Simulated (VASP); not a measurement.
Here is a VASP 6.6.1 calculation.

File INCAR:

```
ALGO = Normal
EDIFF = 1E-6
ENCUT = 500
GGA = PE
GGA_COMPAT = False
ISIF = 2
ISMEAR = 0
LASPH = True
LCHARG = False
LREAL = False
LWAVE = False
NBANDS = 22
NELM = 120
PREC = Accurate
SIGMA = 0.15
```

Contents of KPOINTS:

```
k-points
0
Gamma
  30 30 16
```

Contents of POSCAR:

```
Rh
1.0
    2.7621196406      0.0000000000      0.0000000000
   -1.3810598203      2.3920657771      0.0000000000
    0.0000000000      0.0000000000      4.2671198402
Rh
2
Direct
    0.6666666667      0.3333333333      0.7500000000
    0.3333333333      0.6666666667      0.2500000000
```

Potentials or basis: VASP PAW PBE potentials, release 64 (Rh_pv).

Command:

```console
$ cat potpaw_PBE.64/Rh_pv/POTCAR > POTCAR
$ mpirun -np 1 vasp_std > vasp.out
```

Problem. Predict the band gap on the k mesh.

Solution. Zero (bands 15 and 16 overlap by 2.20 eV).

Problem. Estimate the pressure.

Solution. 0.9 GPa.

Stress tensor (GPa, compression positive):
```
-2.65  0.00  0.00
 0.00 -2.65  0.00
 0.00  0.00  8.00
```

Caveat: the stress differs along the axes, from -3 to 8 GPa.

The PBE single point behind this (2 atoms in its input) took 7.3 min on one MPI rank of virtual AMD Turin. The host was shared with other jobs.
